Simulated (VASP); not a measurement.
# Si4S in VASP: further runs

Si4S is run at these levels: PBE; tasks: relaxation of cell and atoms, single point.

All numbers are computed with VASP 6.6.1; they aren't measurements. Logs are shortened: lines on timing, memory, paths and dates and some standing lists are left out, and cuts for length are marked.

**1. The cell of the first run**

Symmetry: C2/m, No. 12, monoclinic system. Conventional cell: a = 5.805 Å, b = 5.790 Å, c = 5.784 Å, α = 90.00°, β = 119.71°, γ = 90.00°. Si (site symmetry m) has 5 Si at 2.32 to 2.47 Å and 4 S at 3.08 to 3.17 Å within 3.2 Å. Within 3.3 Å of Si (site symmetry 2) lie 8 Si at 2.45 to 2.99 Å and 4 S at 3.21 to 3.27 Å. S (site symmetry 2/m) has 18 Si at 3.08 to 3.87 Å and 4 S at 4.10 Å within 4.1 Å.

The cell was generated, and may not be a known phase.

**2. Relaxation of cell and atoms, PBE**

Contents of INCAR:

```
PREC = Accurate
ENCUT = 500
EDIFF = 1E-7
ISMEAR = 0
SIGMA = 0.2
LREAL = F
LASPH = T
NELM = 120
ALGO = Normal
ISIF = 3
LWAVE = F
LCHARG = F
GGA = PE
IBRION = 2
NSW = 36
EDIFFG = -0.08
GGA_COMPAT = F
NELMIN = 4
```

Contents of KPOINTS:

```
regular mesh
0
Gamma
  4 4 3
```

Contents of POSCAR:

```
Si4S
1.0
    2.9025431000     -2.8949865400      0.0000000000
    2.9025431000      2.8949865400      0.0000000000
   -2.8660830400      0.0000000000      5.0235882400
Si S
4 1
Direct
    0.3939076400      0.3939076400      0.7693074300
    0.6060923600      0.6060923600      0.2306925700
    0.7581413900      0.2418586100      0.5000000000
    0.2418586100      0.7581413900      0.5000000000
    0.0000000000      0.0000000000      0.0000000000
```

Potentials or basis: VASP PAW PBE potentials, release 64 (Si, S).

Launch:

```bash
$ cat potpaw_PBE.64/Si/POTCAR potpaw_PBE.64/S/POTCAR > POTCAR
$ mpirun -np 1 vasp_std > vasp.out
```

OUTCAR:

```text
PREC = Accurate
   ENCUT = 500
   EDIFF = 1E-7
   ISMEAR = 0
   LREAL = F
   LASPH = T
   NELM = 120
   ISIF = 3
   GGA = PE
   IBRION = 2
   NSW = 36
   EDIFFG = -0.08
   NELMIN = 4

 ion  position               nearest neighbor table
   1  0.394  0.394  0.769-   2 2.32   3 2.45   4 2.45   4 2.47   3 2.47
   2  0.606  0.606  0.231-   1 2.32   3 2.45   4 2.45   3 2.47   4 2.47
   3  0.758  0.242  0.500-   1 2.45   2 2.45   1 2.47   2 2.47   4 2.80   4 2.90   4 2.90   4 2.99

   4  0.242  0.758  0.500-   1 2.45   2 2.45   1 2.47   2 2.47   3 2.80   3 2.90   3 2.90   3 2.99

   5  0.000  0.000  0.000-

  LATTYP: Found a base centered monoclinic cell.
 ALAT       =     5.8050862000
 B/A-ratio  =     0.9973965727
 C/A-ratio  =     0.9963112654
 COS(beta)  =    -0.4955472327

  Lattice vectors:

 A1 = (   2.9025431000,  -2.8949865400,   0.0000000000)
 A2 = (   2.9025431000,   2.8949865400,   0.0000000000)
 A3 = (  -2.8660830400,   0.0000000000,   5.0235882400)

Analysis of symmetry for initial positions (statically):
=====================================================================
 Subroutine PRICEL returns:
 Original cell was already a primitive cell.

 Routine SETGRP: Setting up the symmetry group for a
 base centered monoclinic supercell.

 Subroutine GETGRP returns: Found  4 space group operations
 (whereof  4 operations were pure point group operations)
 out of a pool of  4 trial point group operations.

The static configuration has the point symmetry C_2h.

Analysis of symmetry for dynamics (positions and initial velocities):
=====================================================================
 Subroutine PRICEL returns:
 Original cell was already a primitive cell.

 Routine SETGRP: Setting up the symmetry group for a
 base centered monoclinic supercell.

 Subroutine GETGRP returns: Found  4 space group operations
 (whereof  4 operations were pure point group operations)
 out of a pool of  4 trial point group operations.

The dynamic configuration has the point symmetry C_2h.

 Subroutine INISYM returns: Found  4 space group operations
 (whereof  4 operations are pure point group operations),
 and found     1 'primitive' translations

----------------------------------------------------------------------------------------

                                     Primitive cell

  volume of cell :      84.4246

  direct lattice vectors                    reciprocal lattice vectors
     2.902543100 -2.894986540  0.000000000     0.172262731 -0.172712375  0.098280207
     2.902543100  2.894986540  0.000000000     0.172262731  0.172712375  0.098280207
    -2.866083040  0.000000000  5.023588240     0.000000000  0.000000000  0.199060901

  length of vectors
     4.099476005  4.099476005  5.783672778     0.262988615  0.262988615  0.199060901

  position of ions in fractional coordinates (direct lattice)
     0.393907640  0.393907640  0.769307430
     0.606092360  0.606092360  0.230692570
     0.758141390  0.241858610  0.500000000
     0.241858610  0.758141390  0.500000000
     0.000000000  0.000000000  0.000000000

  ion indices of the primitive-cell ions
   primitive index   ion index
                 1           1
                 2           2
                 3           3
                 4           4
                 5           5

----------------------------------------------------------------------------------------

 KPOINTS: regular mesh

Automatic generation of k-mesh.
 Grid dimensions read from file:
 generate k-points for:    4    4    3

 Generating k-lattice:

  Cartesian coordinates                     Fractional coordinates (reciprocal lattice)
     0.043065683 -0.043178094  0.024570052     0.250000000  0.000000000  0.000000000
     0.043065683  0.043178094  0.024570052     0.000000000  0.250000000  0.000000000
     0.000000000  0.000000000  0.066353634     0.000000000  0.000000000  0.333333333

  Length of vectors
     0.065747154  0.065747154  0.066353634

  Shift w.r.t. Gamma in fractional coordinates (k-lattice)
     0.000000000  0.000000000  0.000000000

 Subroutine IBZKPT returns following result:
 ===========================================

 Found     17 irreducible k-points:

 Following reciprocal coordinates:
            Coordinates               Weight
  0.000000  0.000000  0.000000      1.000000
  0.250000 -0.000000 -0.000000      4.000000
  0.500000 -0.000000 -0.000000      2.000000
  0.250000  0.250000 -0.000000      2.000000
  0.500000  0.250000  0.000000      4.000000
 -0.250000  0.250000  0.000000      2.000000
[... 9 lines left out ...]
 -0.250000  0.500000  0.333333      4.000000
 -0.250000 -0.250000  0.333333      2.000000
   k-points           NKPTS =     17   k-points in BZ     NKDIM =     17   number of bands    NBANDS=     15
   number of dos      NEDOS =    301   number of ions     NIONS =      5
   total plane-waves  NPLWV =  37800
   dimension x,y,z NGX =    30 NGY =   30 NGZ =   42
   dimension x,y,z NGXF=    60 NGYF=   60 NGZF=   84
   ions per type =               4   1
   NGX,Y,Z   is equivalent  to a cutoff of  12.17, 12.17, 12.07 a.u.
   NGXF,Y,Z  is equivalent  to a cutoff of  24.33, 24.33, 24.14 a.u.
 SYSTEM =  unknown system
   PREC   = accura    normal or accurate (medium, high low for compatibility)
   ISTART =      0    job   : 0-new  1-cont  2-samecut
   ICHARG =      2    charge: 1-file 2-atom 10-const
   ISPIN  =      1    spin polarized calculation?
   LNONCOLLINEAR =      F non collinear calculations
   LSORBIT =      F    spin-orbit coupling
   LASPH  =      T    aspherical Exc in radial PAW
   ENCUT  =  500.0 eV  36.75 Ry    6.06 a.u.   7.47  7.47 10.54*2*pi/ulx,y,z
   NELM   =    120;   NELMIN=  4; NELMDL= -5     # of ELM steps
   EDIFF  = 0.1E-06   stopping-criterion for ELM
   LREAL  =      F    real-space projection
   EDIFFG = -.8E-01   stopping-criterion for IOM
   NSW    =     36    number of steps for IOM
   IBRION =      2    ionic relax: 0-MD 1-quasi-New 2-CG
   NFREE  =      1    steps in history (QN), initial steepest desc. (CG)
   ISIF   =      3    stress and relaxation
   ISYM   =      2    0-nonsym 1-usesym 2-fastsym
   POTIM  = 0.5000    time-step for ionic-motion
   TEBEG  =    0.0;   TEEND  =   0.0 temperature during run
   PSTRESS=    0.0 pullay stress
   NELECT =      22.0000    total number of electrons
   NUPDOWN=      -1.0000    fix difference up-down
   EMIN   =  10.00;   EMAX   =-10.00  energy-range for DOS
   EFERMI =   0.00;   METHOD = LEGACY
   ISMEAR =     0;   SIGMA  =   0.20  broadening in eV -4-tet -1-fermi 0-gaus
   EFERMI_NEDOS =   21; number of points for ismear=-14 and -15
   IALGO  =     38    algorithm
   IMIX   =      4    mixing-type and parameters
     AMIX     =   0.40;   BMIX     =  1.00
     AMIX_MAG =   1.60;   BMIX_MAG =  1.00
  volume/ion in A,a.u.               =      16.88       113.95
  Fermi-wavevector in a.u.,A,eV,Ry     =   1.045665  1.976021 14.876823  1.093416
  Thomas-Fermi vector in A             =   2.180470
   LORBIT       =      0    0 simple, 1 ext, 2 COOP (PROOUT), +10 PAW based schemes
   GGA     = PE    functional components
   LHFCALC =     F    Hartree Fock is set to
   AEXX    =    0.0000 exact exchange contribution
   IVDW    =     0    specifies the selected vdW correction
   LEPSILON=     F    determine dielectric tensor
   LRPA    =     F    only Hartree local field effects (RPA)
 conjugate gradient relaxation of ions
 non-spin polarized calculation
 Gauss-broadening in eV      SIGMA  =   0.20
  energy-cutoff  :      500.00
  volume of cell :       84.42
 maximum number of plane-waves:      2160
 NGX is ok and might be reduce to    30
   NGX = 15   NGY = 15   NGZ = 21

--------------------------------------- Ionic step        1  -------------------------------------------

 number of electron      21.9999997 magnetization

 Free energy of the ion-electron system (eV)
  ---------------------------------------------------
  ext. energy  EPLUGINS =         0.00000000
  ---------------------------------------------------
  free energy    TOTEN  =       -23.81125302 eV

  energy without entropy =      -23.78099586  energy(sigma->0) =      -23.79612444

------------------------ aborting loop because EDIFF is reached ----------------------------------------

  FORCE on cell =-STRESS in cart. coord.  units (eV):
  Direction    XX          YY          ZZ          XY          YZ          ZX
  --------------------------------------------------------------------------------------
  -------------------------------------------------------------------------------------
  Total        0.4771632      0.3950456     -2.0494974      0.0000000      0.0000000     -0.2101657
  in kB        9.0554126      7.4970180    -38.8945447      0.0000000      0.0000000     -3.9884415
  external PRESSURE =      -7.4473714 kB  Pullay stress =       0.0000000 kB

 VOLUME and BASIS-vectors are now :
 -----------------------------------------------------------------------------
  energy-cutoff  :      500.00
  volume of cell :       84.42
      direct lattice vectors                 reciprocal lattice vectors
     2.902543100 -2.894986540  0.000000000     0.172262731 -0.172712375  0.098280207
     2.902543100  2.894986540  0.000000000     0.172262731  0.172712375  0.098280207
    -2.866083040  0.000000000  5.023588240     0.000000000  0.000000000  0.199060901
[... 274 lines left out ...]
 POSITION                                       TOTAL-FORCE (eV/Angst)
 -----------------------------------------------------------------------------------
      0.05686      0.00000      3.42787        -0.008855      0.000000     -0.219960
      2.96563      0.00000      1.08988         0.008855      0.000000      0.219960
      1.51124     -1.56629      2.25887        -0.000000     -0.041390      0.000000
      1.51124      1.56629      2.25887         0.000000      0.041390      0.000000
     -3.10638      0.00000      4.61222         0.000000      0.000000      0.000000
 -----------------------------------------------------------------------------------
    total drift:                               -0.000000     -0.000000      0.000000

  FREE ENERGIE OF THE ION-ELECTRON SYSTEM (eV)
  ---------------------------------------------------
  free  energy   TOTEN  =       -23.9946537078 eV

  energy  without entropy=      -23.9491575694  energy(sigma->0) =      -23.97190564

--------------------------------------- Ionic step        9  -------------------------------------------

 number of electron      22.0000001 magnetization

 Free energy of the ion-electron system (eV)
  ---------------------------------------------------
  ext. energy  EPLUGINS =         0.00000000
  ---------------------------------------------------
  free energy    TOTEN  =       -23.99683580 eV

  energy without entropy =      -23.95115045  energy(sigma->0) =      -23.97399312

 E-fermi :   7.0460     XC(G=0): -10.4049

 val. band max:        7.0102243127   @ k =   0.0000   0.0000   0.0000
 cond. band min:       7.0693715394   @ k =   0.5000   0.2500   0.0000
 fundamental gap:      0.0591472267
 Fermi energy:         7.0459914300

 k-point     1 :       0.0000    0.0000    0.0000
  band No.  band energies     occupation
      1      -6.4122      2.00000
      2      -2.8440      2.00000
      3       0.6838      2.00000
      4       1.7561      2.00000
      5       2.5205      2.00000
      6       2.8166      2.00000
      7       2.8656      2.00000
      8       3.6472      2.00000
      9       4.2148      2.00000
     10       4.2173      2.00000
     11       7.0102      1.19966
     12       7.1534      0.44772
     13       7.2359      0.17930
     14      10.7112      0.00000
     15      11.1792      0.00000
[... 308 lines left out ...]
 POSITION                                       TOTAL-FORCE (eV/Angst)
 -----------------------------------------------------------------------------------
      0.05957      0.00000      3.42207        -0.026891      0.000000     -0.038627
      2.96515      0.00000      1.09852         0.026891      0.000000      0.038627
      1.51236     -1.56895      2.26030         0.000000     -0.050468      0.000000
      1.51236      1.56895      2.26030        -0.000000      0.050468     -0.000000
      0.00000      0.00000     -0.00000        -0.000000     -0.000000      0.000000
 -----------------------------------------------------------------------------------
    total drift:                                0.000000     -0.000000      0.000000

  FREE ENERGIE OF THE ION-ELECTRON SYSTEM (eV)
  ---------------------------------------------------
  free  energy   TOTEN  =       -23.9968358006 eV

  energy  without entropy=      -23.9511504467  energy(sigma->0) =      -23.97399312

 reached required accuracy - stopping structural energy minimisation
```

It took 90 s on 1 thread of Intel Xeon 8481C, shared host; peak memory 0.19 GiB.

What came out:

```
Free energy                           : -23.9968 eV
Relaxed volume                        : 17.06 Å³/atom
Relaxed cell                          : a = 4.323 Å, b = 4.323 Å, c = 5.557 Å, α = 113.84°, β = 113.84°, γ = 89.75°
Space group after relaxing (to 0.1 Å) : C2/m (No. 12)
Energy gained by relaxing             : 37.1 meV/atom
Ionic steps                           : 9
Pressure after relaxing               : -0.1 GPa
Largest force after relaxing          : 0.050 eV/Å
Band gap on the k mesh                : zero (bands 11 and 12 overlap by 1.75 eV)
```

Forces in eV/Å, atoms in the order of the input:
```
Si  -0.027  0.000 -0.039
Si   0.027  0.000  0.039
Si   0.000 -0.050  0.000
Si   0.000  0.050  0.000
S    0.000  0.000  0.000
```

Stress tensor (GPa, compression positive):
```
-0.34  0.00  0.35
 0.00  0.23  0.00
 0.35  0.00 -0.08
```

The path:
```tsv
step	energy change (eV)	largest force (eV/Å)	pressure (GPa)	volume (Å³)
1	0.0000	0.3015	-0.74	84.42
2	-0.0470	0.2609	0.69	83.45
3	-0.0877	0.2196	3.37	81.77
4	-0.1145	0.2070	2.82	82.33
5	-0.1705	0.1869	1.21	83.97
6	-0.1528	0.2318	-1.77	87.04
7	-0.1834	0.2197	0.04	85.17
8	-0.1834	0.2201	-0.02	85.23
9	-0.1856	0.0505	-0.06	85.30
```

Final structure:
```
CELL_PARAMETERS angstrom
3.06321 -3.05016 -0.04492
3.06321 3.05016 -0.04492
-3.10169 0.00000 4.61044
ATOMIC_POSITIONS crystal
Si 0.38935 0.38935 0.74983
Si 0.61065 0.61065 0.25017
Si 0.75719 0.24281 0.50000
Si 0.24281 0.75719 0.50000
S 0.00000 0.00000 0.00000
```

Caveat: the k points lie up to 0.46 Å⁻¹ apart in the final cell, too coarse for converged energies and pressures of a metal; the relaxation stopped at a loose force limit of 0.08 eV/Å, so its end isn't a converged minimum.

**3. Single point, PBE**

This run uses another cell than the first one, of 14.92 Å³/atom.

Contents of INCAR:

```
SYSTEM = Si4S
PREC     = Accurate       ! precision mode
ENCUT    = 500            ! plane-wave cutoff, eV
EDIFF    = 1E-6           ! SCF threshold, eV
ISMEAR   = 0              ! smearing method
SIGMA    = 0.2            ! smearing width, eV
LREAL    = .FALSE.        ! projectors in reciprocal space
LASPH    = .TRUE.         ! aspherical terms in the spheres
NELM     = 120            ! most SCF steps
ALGO     = Normal         ! electronic algorithm
ISIF     = 2              ! what is computed and relaxed
LWAVE    = .FALSE.        ! write WAVECAR
LCHARG   = .FALSE.        ! write CHGCAR
GGA      = PE             ! functional
NBANDS   = 19             ! bands
GGA_COMPAT= .FALSE.
```

Contents of KPOINTS:

```
regular mesh
0
G
  7 7 7
  0 0 0
```

Contents of POSCAR:

```
Si4S
1.0
   -1.5286620222      1.5286620222      7.9800733181
    1.5286620222     -1.5286620222      7.9800733181
    1.5286620222      1.5286620222     -7.9800733181
Si S
4 1
Direct
    0.4009595015      0.4009595015      0.0000000000
    0.7974716807      0.7974716807      0.0000000000
    0.2025283193      0.2025283193      0.0000000000
    0.5990404985      0.5990404985      0.0000000000
    0.0000000000      0.0000000000      0.0000000000
```

Potentials or basis: VASP PAW PBE potentials, release 64 (Si, S).

Launch:

```bash
$ cat potpaw_PBE.64/Si/POTCAR potpaw_PBE.64/S/POTCAR > POTCAR
$ mpirun -np 1 vasp_std > vasp.out
```

Wall time 3 min (1 thread of Intel Xeon 8481C, shared host); peak memory 0.47 GiB.

It converged, with:

* Free energy: -23.3488 eV
* Pressure: 0.0 GPa
* Largest force: 0.058 eV/Å
* Band gap on the k mesh: zero (bands 11 and 12 overlap by 5.40 eV)

Forces in eV/Å, atoms in the order of the input:
```
Si   0.000  0.000 -0.006
Si   0.000  0.000 -0.058
Si   0.000  0.000  0.058
Si   0.000  0.000  0.006
S    0.000  0.000  0.000
```

Stress tensor (GPa, compression positive):
```
-0.26  0.00  0.00
 0.00 -0.26  0.00
 0.00  0.00  0.55
```

Levels at points of the mesh, in eV from the Fermi level:
| k point | band 6 | band 7 | band 8 | band 9 | band 10 | band 11 | band 12 | band 13 | band 14 | band 15 |
| --- | --- | --- | --- | --- | --- | --- | --- | --- | --- | --- |
| (0.00, 0.00, 0.00) | -2.16 | -2.16 | -0.42 | 0.34 | 0.34 | 1.47 | 3.16 | 3.31 | 3.31 | 3.46 |

**4. Single point, PBE**

This run uses another cell than the first one, of 15.58 Å³/atom.

Contents of INCAR:

```
SYSTEM = Si4S
ALGO = Normal
EDIFF = 1E-6
ENCUT = 500
GGA = PE
GGA_COMPAT = .FALSE.
ISIF = 2
ISMEAR = 0
LASPH = .TRUE.
LCHARG = .FALSE.
LREAL = .FALSE.
LWAVE = .FALSE.
NBANDS = 19
NELM = 120
PREC = Accurate
SIGMA = 0.2
```

Contents of KPOINTS:

```
k-points
0
G
  5 5 5
  0 0 0
```

Contents of POSCAR:

```
Si4S
1.0
   -3.3166211438      3.3166211438      1.7702569361
    3.3166211438     -3.3166211438      1.7702569361
    3.3166211438      3.3166211438     -1.7702569361
Si S
4 1
Direct
    0.5001585594      0.2076604277      0.7078189871
    0.4998414406      0.7923395723      0.2921810129
    0.7923395723      0.5001585594      0.2924981317
    0.2076604277      0.4998414406      0.7075018683
    0.0000000000      0.0000000000      0.0000000000
```

Launch:

```bash
$ cat potpaw_PBE.64/Si/POTCAR potpaw_PBE.64/S/POTCAR > POTCAR
$ mpirun -np 1 vasp_std > vasp.out
```

Wall time 53 s (1 thread of Intel Xeon 8481C, shared host); peak memory 0.23 GiB.

It converged, with:

| Property | Result |
| --- | --- |
| Free energy | -23.5452 eV |
| Pressure | 0.0 GPa |
| Largest force | 0.010 eV/Å |
| Band gap on the k mesh | zero (bands 11 and 12 overlap by 1.77 eV) |

Forces in eV/Å, atoms in the order of the input:
```
Si  -0.010 -0.001  0.000
Si   0.010  0.001  0.000
Si  -0.001  0.010  0.000
Si   0.001 -0.010  0.000
S    0.000  0.000  0.000
```

Stress tensor (GPa, compression positive):
```
 0.04  0.00  0.00
 0.00  0.04  0.00
 0.00  0.00 -0.20
```

Levels at points of the mesh, in eV from the Fermi level:
| k point | band 8 | band 9 | band 10 | band 11 | band 12 | band 13 | band 14 | band 15 |
| --- | --- | --- | --- | --- | --- | --- | --- | --- |
| (0.00, 0.00, 0.00) | -2.64 | -2.64 | -1.10 | -0.83 | 0.75 | 0.75 | 0.91 | 0.91 |

Caveat: the k points lie up to 0.40 Å⁻¹ apart, too coarse for converged energies and pressures of a metal.

**5. The runs side by side**

| task | cell | k mesh | gap on the mesh (eV) | pressure (GPa) | largest force (eV/Å) |
| --- | --- | --- | --- | --- | --- |
| relaxation of cell and atoms | relaxed from a = 4.099, b = 4.099, c = 5.784 Å, angles 110.5, 110.5, 89.9°, 5 atoms, atomic positions A | 4 × 4 × 3 | none | -0.1 | 0.05 |
| single point | a = 8.268 Å, angles 158.7, 158.7, 30.3°, 5 atoms, atomic positions B | 7 × 7 × 7 | none | 0.0 | 0.06 |
| single point | a = 5.013 Å, angles 97.2, 97.2, 138.6°, 5 atoms, atomic positions C | 5 × 5 × 5 | none | 0.0 | 0.01 |

Alike in all rows: level PBE; potentials or basis VASP PAW PBE potentials, release 64 (Si, S); no spin polarisation; cutoff (eV) 500; smearing gaussian 0.2 eV.

Caveats: some runs use coarse meshes; the relaxation stopped at a loose force limit of 0.08 eV/Å, so its end isn't a converged minimum (at least some runs).

Absolute energies hang on the potentials; compare differences alone.

The gap in the log of VASP goes by the Fermi energy; the results here count the filled bands.